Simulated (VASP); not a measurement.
# Mg5O (F-43m) in VASP: relaxation of cell and atoms with PBE

Aim: the relaxation of cell and atoms of Mg5O with PBE.

All numbers are computed with VASP 6.6.1; they aren't measurements. Logs are shortened: lines on timing, memory, paths and dates and some standing lists are left out, and cuts for length are marked.

## 1. The cell of the first run

Symmetry: F-43m, No. 216, cubic system. Conventional cell: a = 7.119 Å, b = 7.119 Å, c = 7.119 Å, α = 90.00°, β = 90.00°, γ = 90.00°. Mg (site symmetry 3m) has 1 O at 1.83 Å and 3 Mg at 2.04 Å within 2.4 Å. Mg (site symmetry -43m) has 12 Mg at 2.91 Å and 6 O at 3.56 Å within 3.8 Å. Within 2.4 Å of O (site symmetry -43m) lie 4 Mg at 1.83 Å.

The cell was generated, and may not be a known phase.

## 2. Relaxation of cell and atoms, PBE

Input file INCAR:

```
SYSTEM = Mg5O
PREC = Accurate
ENCUT = 600
EDIFF = 1E-7
ISMEAR = 0
SIGMA = 0.2
LREAL = .FALSE.
LASPH = .TRUE.
NELM = 120
ALGO = Normal
ISIF = 3
LWAVE = .FALSE.
LCHARG = .FALSE.
GGA = PE
IBRION = 2
NSW = 36
EDIFFG = -0.08
GGA_COMPAT = .FALSE.
NELMIN = 4
```

Input file KPOINTS:

```
Automatic mesh
0
G
  4 4 4
  0 0 0
```

Input file POSCAR:

```
Mg5O
1.0
    0.0000000000      3.5595839100      3.5595839100
    3.5595839100      0.0000000000      3.5595839100
    3.5595839100      3.5595839100      0.0000000000
Mg O
5 1
Direct
    0.1013262300      0.1013262300      0.1013262300
    0.1013262300      0.1013262300      0.6960213000
    0.1013262300      0.6960213000      0.1013262300
    0.6960213000      0.1013262300      0.1013262300
    0.7500000000      0.7500000000      0.7500000000
    0.2500000000      0.2500000000      0.2500000000
```

Potentials or basis: VASP PAW PBE potentials, release 64 (Mg, O).

Started as:

```sh
cat potpaw_PBE.64/Mg/POTCAR potpaw_PBE.64/O/POTCAR > POTCAR
mpirun -np 1 vasp_std > vasp.out
```

OUTCAR:

```text
SYSTEM = Mg5O
   PREC = Accurate
   ENCUT = 600
   EDIFF = 1E-7
   ISMEAR = 0
   LREAL = .FALSE.
   LASPH = .TRUE.
   NELM = 120
   ISIF = 3
   GGA = PE
   IBRION = 2
   NSW = 36
   EDIFFG = -0.08
   NELMIN = 4

 ion  position               nearest neighbor table
   1  0.101  0.101  0.101-   6 1.83   3 2.04   4 2.04   2 2.04   5 2.91   5 2.91   5 2.91   2 2.99
                             3 2.99   4 2.99
   2  0.101  0.101  0.696-   6 1.83   3 2.04   4 2.04   1 2.04   5 2.91   5 2.91   5 2.91   3 2.99
                             4 2.99   1 2.99
   3  0.101  0.696  0.101-   6 1.83   2 2.04   4 2.04   1 2.04   5 2.91   5 2.91   5 2.91   4 2.99
                             2 2.99   1 2.99
   4  0.696  0.101  0.101-   6 1.83   2 2.04   3 2.04   1 2.04   5 2.91   5 2.91   5 2.91   3 2.99
                             2 2.99   1 2.99
   5  0.750  0.750  0.750-   2 2.91   3 2.91   4 2.91   1 2.91   1 2.91   1 2.91   3 2.91   2 2.91
                             4 2.91   4 2.91   2 2.91   3 2.91
   6  0.250  0.250  0.250-   2 1.83   3 1.83   4 1.83   1 1.83

  LATTYP: Found a face centered cubic cell.
 ALAT       =     7.1191678200

  Lattice vectors:

 A1 = (   0.0000000000,   3.5595839100,   3.5595839100)
 A2 = (   3.5595839100,   0.0000000000,   3.5595839100)
 A3 = (   3.5595839100,   3.5595839100,   0.0000000000)

Analysis of symmetry for initial positions (statically):
=====================================================================
 Subroutine PRICEL returns:
 Original cell was already a primitive cell.

 Routine SETGRP: Setting up the symmetry group for a
 face centered cubic supercell.

 Subroutine GETGRP returns: Found 24 space group operations
 (whereof 24 operations were pure point group operations)
 out of a pool of 48 trial point group operations.

The static configuration has the point symmetry T_d .

Analysis of symmetry for dynamics (positions and initial velocities):
=====================================================================
 Subroutine PRICEL returns:
 Original cell was already a primitive cell.

 Routine SETGRP: Setting up the symmetry group for a
 face centered cubic supercell.

 Subroutine GETGRP returns: Found 24 space group operations
 (whereof 24 operations were pure point group operations)
 out of a pool of 48 trial point group operations.

The dynamic configuration has the point symmetry T_d .

 Subroutine INISYM returns: Found 24 space group operations
 (whereof 24 operations are pure point group operations),
 and found     1 'primitive' translations

----------------------------------------------------------------------------------------

                                     Primitive cell

  volume of cell :      90.2044

  direct lattice vectors                    reciprocal lattice vectors
     0.000000000  3.559583910  3.559583910    -0.140465856  0.140465856  0.140465856
     3.559583910  0.000000000  3.559583910     0.140465856 -0.140465856  0.140465856
     3.559583910  3.559583910  0.000000000     0.140465856  0.140465856 -0.140465856

  length of vectors
     5.034011842  5.034011842  5.034011842     0.243293999  0.243293999  0.243293999

  position of ions in fractional coordinates (direct lattice)
     0.101326230  0.101326230  0.101326230
     0.101326230  0.101326230  0.696021300
     0.101326230  0.696021300  0.101326230
     0.696021300  0.101326230  0.101326230
     0.750000000  0.750000000  0.750000000
     0.250000000  0.250000000  0.250000000

  ion indices of the primitive-cell ions
   primitive index   ion index
                 1           1
                 2           2
                 3           3
                 4           4
                 5           5
                 6           6

----------------------------------------------------------------------------------------

 KPOINTS: Automatic mesh

Automatic generation of k-mesh.
 Grid dimensions read from file:
 generate k-points for:    4    4    4

 Generating k-lattice:

  Cartesian coordinates                     Fractional coordinates (reciprocal lattice)
    -0.035116464  0.035116464  0.035116464     0.250000000  0.000000000  0.000000000
     0.035116464 -0.035116464  0.035116464     0.000000000  0.250000000  0.000000000
     0.035116464  0.035116464 -0.035116464     0.000000000  0.000000000  0.250000000

  Length of vectors
     0.060823500  0.060823500  0.060823500

  Shift w.r.t. Gamma in fractional coordinates (k-lattice)
     0.000000000  0.000000000  0.000000000

 Subroutine IBZKPT returns following result:
 ===========================================

 Found      8 irreducible k-points:

 Following reciprocal coordinates:
            Coordinates               Weight
  0.000000  0.000000  0.000000      1.000000
  0.250000  0.000000  0.000000      8.000000
  0.500000  0.000000  0.000000      4.000000
  0.250000  0.250000  0.000000      6.000000
  0.500000  0.250000  0.000000     24.000000
 -0.250000  0.250000  0.000000     12.000000
  0.500000  0.500000  0.000000      3.000000
 -0.250000  0.500000  0.250000      6.000000
   k-points           NKPTS =      8   k-points in BZ     NKDIM =      8   number of bands    NBANDS=     12
   number of dos      NEDOS =    301   number of ions     NIONS =      6
   total plane-waves  NPLWV =  64000
   dimension x,y,z NGX =    40 NGY =   40 NGZ =   40
   dimension x,y,z NGXF=    80 NGYF=   80 NGZF=   80
   ions per type =               5   1
   NGX,Y,Z   is equivalent  to a cutoff of  13.21, 13.21, 13.21 a.u.
   NGXF,Y,Z  is equivalent  to a cutoff of  26.42, 26.42, 26.42 a.u.
 SYSTEM =  Mg5O
   PREC   = accura    normal or accurate (medium, high low for compatibility)
   ISTART =      0    job   : 0-new  1-cont  2-samecut
   ICHARG =      2    charge: 1-file 2-atom 10-const
   ISPIN  =      1    spin polarized calculation?
   LNONCOLLINEAR =      F non collinear calculations
   LSORBIT =      F    spin-orbit coupling
   LASPH  =      T    aspherical Exc in radial PAW
   ENCUT  =  600.0 eV  44.10 Ry    6.64 a.u.  10.05 10.05 10.05*2*pi/ulx,y,z
   NELM   =    120;   NELMIN=  4; NELMDL= -5     # of ELM steps
   EDIFF  = 0.1E-06   stopping-criterion for ELM
   LREAL  =      F    real-space projection
   EDIFFG = -.8E-01   stopping-criterion for IOM
   NSW    =     36    number of steps for IOM
   IBRION =      2    ionic relax: 0-MD 1-quasi-New 2-CG
   NFREE  =      1    steps in history (QN), initial steepest desc. (CG)
   ISIF   =      3    stress and relaxation
   ISYM   =      2    0-nonsym 1-usesym 2-fastsym
   POTIM  = 0.5000    time-step for ionic-motion
   TEBEG  =    0.0;   TEEND  =   0.0 temperature during run
   PSTRESS=    0.0 pullay stress
   NELECT =      16.0000    total number of electrons
   NUPDOWN=      -1.0000    fix difference up-down
   EMIN   =  10.00;   EMAX   =-10.00  energy-range for DOS
   EFERMI =   0.00;   METHOD = LEGACY
   ISMEAR =     0;   SIGMA  =   0.20  broadening in eV -4-tet -1-fermi 0-gaus
   EFERMI_NEDOS =   21; number of points for ismear=-14 and -15
   IALGO  =     38    algorithm
   IMIX   =      4    mixing-type and parameters
     AMIX     =   0.40;   BMIX     =  1.00
     AMIX_MAG =   1.60;   BMIX_MAG =  1.00
  volume/ion in A,a.u.               =      15.03       101.45
  Fermi-wavevector in a.u.,A,eV,Ry     =   0.919826  1.738219 11.511611  0.846080
  Thomas-Fermi vector in A             =   2.045063
   LORBIT       =      0    0 simple, 1 ext, 2 COOP (PROOUT), +10 PAW based schemes
   GGA     = PE    functional components
   LHFCALC =     F    Hartree Fock is set to
   AEXX    =    0.0000 exact exchange contribution
   IVDW    =     0    specifies the selected vdW correction
   LEPSILON=     F    determine dielectric tensor
   LRPA    =     F    only Hartree local field effects (RPA)
 conjugate gradient relaxation of ions
 non-spin polarized calculation
 Gauss-broadening in eV      SIGMA  =   0.20
  energy-cutoff  :      600.00
  volume of cell :       90.20
 maximum number of plane-waves:      3028
   NGX = 21   NGY = 21   NGZ = 21

--------------------------------------- Ionic step        1  -------------------------------------------

 number of electron      16.0000002 magnetization

 Free energy of the ion-electron system (eV)
  ---------------------------------------------------
  ext. energy  EPLUGINS =         0.00000000
  ---------------------------------------------------
  free energy    TOTEN  =        -3.71439596 eV

  energy without entropy =       -3.69549275  energy(sigma->0) =       -3.70494436

 E-fermi :   3.9645     XC(G=0):  -9.3334

 val. band max:        3.8062920507   @ k =   0.5000   0.5000   0.0000
 cond. band min:       3.9900996768   @ k =   0.0000   0.0000   0.0000
 fundamental gap:      0.1838076261
 Fermi energy:         3.9645434676

 k-point     1 :       0.0000    0.0000    0.0000
  band No.  band energies     occupation
      1     -15.2482      2.00000
      2      -2.8003      2.00000
      3      -1.1399      2.00000
      4      -1.1399      2.00000
      5      -1.1399      2.00000
      6       3.9901      0.85660
      7       4.0847      0.39547
      8       4.0847      0.39547
      9       4.0847      0.39547
     10       6.2146      0.00000
     11       6.2146      0.00000
     12       6.2146      0.00000
[... 216 lines left out ...]
  FREE ENERGIE OF THE ION-ELECTRON SYSTEM (eV)
  ---------------------------------------------------
  free  energy   TOTEN  =       -12.6318318062 eV

  energy  without entropy=      -12.5951494989  energy(sigma->0) =      -12.61349065

[... ionic steps 4 to 7 ...]

--------------------------------------- Ionic step        8  -------------------------------------------

 number of electron      15.9999995 magnetization

------------------------ aborting loop because EDIFF is reached ----------------------------------------

  FORCE on cell =-STRESS in cart. coord.  units (eV):
  Direction    XX          YY          ZZ          XY          YZ          ZX
  --------------------------------------------------------------------------------------
  -------------------------------------------------------------------------------------
  Total        0.1453945      0.1453945      0.1453945     -0.0000000      0.0000000      0.0000000
  in kB        1.4739162      1.4739162      1.4739162     -0.0000000      0.0000000      0.0000000
  external PRESSURE =       1.4739162 kB  Pullay stress =       0.0000000 kB
[... 65 lines left out ...]
  energy  without entropy=      -15.5906604541  energy(sigma->0) =      -15.60852846

--------------------------------------- Ionic step       10  -------------------------------------------

 number of electron      15.9999994 magnetization

 Free energy of the ion-electron system (eV)
  ---------------------------------------------------
  ext. energy  EPLUGINS =         0.00000000
  ---------------------------------------------------
  free energy    TOTEN  =       -15.63603735 eV

  energy without entropy =      -15.60011169  energy(sigma->0) =      -15.61807452

 E-fermi :   1.3844     XC(G=0):  -7.5348

 val. band max:        1.3469877476   @ k =   0.5000   0.5000   0.0000
 cond. band min:       1.4370984514   @ k =   0.5000   0.0000   0.0000
 fundamental gap:      0.0901107038
 Fermi energy:         1.3844083217

 k-point     1 :       0.0000    0.0000    0.0000
  band No.  band energies     occupation
      1     -18.0223      2.00000
      2      -4.0304      2.00000
      3      -4.0304      2.00000
      4      -4.0304      2.00000
      5      -3.8672      2.00000
      6       1.3384      1.25519
      7       1.5012      0.40888
      8       1.5012      0.40888
      9       1.5012      0.40888
     10       2.8361      0.00000
     11       2.8361      0.00000
     12       2.8361      0.00000
[... 136 lines left out ...]
  FREE ENERGIE OF THE ION-ELECTRON SYSTEM (eV)
  ---------------------------------------------------
  free  energy   TOTEN  =       -15.6360373521 eV

  energy  without entropy=      -15.6001116929  energy(sigma->0) =      -15.61807452

 reached required accuracy - stopping structural energy minimisation
```

Run time: 2.9 min. Hardware: 1 thread of Intel Xeon (Emerald Rapids), shared host; peak memory 0.24 GiB.

What came out:

```yaml
Free_energy: -15.6360 eV
Relaxed_volume: 26.17 Å³/atom
Relaxed_cell: a = 6.056 Å, b = 6.056 Å, c = 6.056 Å, α = 60.00°, β = 60.00°, γ = 60.00°
Space_group_after_relaxing_to_0.1_Å: F-43m (No. 216)
Energy_gained_by_relaxing: 1986.9 meV/atom
Ionic_steps: 10
Pressure_after_relaxing: 0.0 GPa
Largest_force_after_relaxing: 0.035 eV/Å
Band_gap_on_the_k_mesh: zero (bands 8 and 9 overlap by 0.15 eV)
```

Forces in eV/Å, atoms in the order of the input:
```
Mg   0.020  0.020  0.020
Mg  -0.020 -0.020  0.020
Mg  -0.020  0.020 -0.020
Mg   0.020 -0.020 -0.020
Mg   0.000  0.000  0.000
O    0.000  0.000  0.000
```

The path:
| step | energy change (eV) | largest force (eV/Å) | pressure (GPa) | volume (Å³) |
| --- | --- | --- | --- | --- |
| 1 | 0.0000 | 12.7728 | 60.64 | 90.20 |
| 2 | -1.7616 | 14.6860 | 19.07 | 186.74 |
| 3 | -8.9174 | 6.4804 | 21.29 | 124.33 |
| 4 | -10.6084 | 0.5893 | -6.86 | 207.66 |
| 5 | -11.7957 | 0.7919 | -1.21 | 166.18 |
| 6 | -11.7980 | 0.8612 | -0.93 | 165.01 |
| 7 | -11.7981 | 0.9157 | -0.72 | 164.12 |
| 8 | -11.8959 | 0.5062 | 0.15 | 158.05 |
| 9 | -11.9120 | 0.2132 | 0.81 | 154.40 |
| 10 | -11.9216 | 0.0352 | -0.01 | 157.03 |

Final structure:
```cif
data_structure
_symmetry_space_group_name_H-M 'P 1'
_symmetry_Int_Tables_number 1
_cell_length_a 6.0557
_cell_length_b 6.0557
_cell_length_c 6.0557
_cell_angle_alpha 60.000
_cell_angle_beta 60.000
_cell_angle_gamma 60.000
_cell_volume 157.03
loop_
_atom_site_label
_atom_site_type_symbol
_atom_site_fract_x
_atom_site_fract_y
_atom_site_fract_z
_atom_site_occupancy
Mg1 Mg 0.11913 0.11913 0.11913 1
Mg2 Mg 0.11913 0.11913 0.64260 1
Mg3 Mg 0.11913 0.64260 0.11913 1
Mg4 Mg 0.64260 0.11913 0.11913 1
Mg5 Mg 0.75000 0.75000 0.75000 1
O1 O 0.25000 0.25000 0.25000 1
```

Caveat: the k points lie up to 0.32 Å⁻¹ apart in the final cell; the volume moved by over 15 % at a fixed basis, so the end points are rough; semilocal functionals underestimate gaps, and a narrow one can read as zero; the relaxation stopped at a loose force limit of 0.08 eV/Å, so its end isn't a converged minimum.

The gap in the log of VASP goes by the Fermi energy; the results here count the filled bands.